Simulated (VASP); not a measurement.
A run of VASP 6.6.1 is set up as follows.

The input INCAR:

```
SYSTEM = Fe
PREC = Accurate
ENCUT = 520
EDIFF = 1E-6
ISMEAR = -1
SIGMA = 0.1
LREAL = .False.
LASPH = .True.
NELM = 100
ALGO = Normal
ISIF = 2
LWAVE = .False.
LCHARG = .False.
GGA = CA
NBANDS = 42
```

File KPOINTS:

```
Automatic mesh
0
Gamma
  6 6 6
  0 0 0
```

File POSCAR:

```
Fe
1.0
    4.2810571043      0.0000000000      0.0000000000
    0.0000000000      4.2810571043      0.0000000000
    0.0000000000      0.0000000000      4.2810571043
Fe
8
Direct
    0.0000000000      1.0000000000      0.0000000000
    0.5000000000      0.5000000000      0.5000000000
    0.2500000000      0.0000000000      0.5000000000
    0.7500000000      0.0000000000      0.5000000000
    0.5000000000      0.2500000000      0.0000000000
    0.5000000000      0.7500000000      0.0000000000
    1.0000000000      0.5000000000      0.2500000000
    1.0000000000      0.5000000000      0.7500000000
```

Potentials or basis: VASP PAW LDA potentials, release 64 (Fe).

Run with:

```sh
$ cat potpaw_LDA.64/Fe/POTCAR > POTCAR
$ mpirun -np 1 vasp_std > vasp.out
```

Task: Predict the band gap on the k mesh.

Result: Zero (bands 32 and 33 overlap by 0.63 eV).

Task: What does it give for the pressure?

Result: -0.4 GPa.

Caveat: the run has no spin polarisation. Spin polarisation is off, so any magnetic state and its effect on volume and gap are missing.

Cost: the LDA single point behind this (8 atoms in its input) took 72 s of wall time on one MPI rank of Intel Xeon Platinum 8559C (Emerald Rapids). The host was shared, so the time is rough.
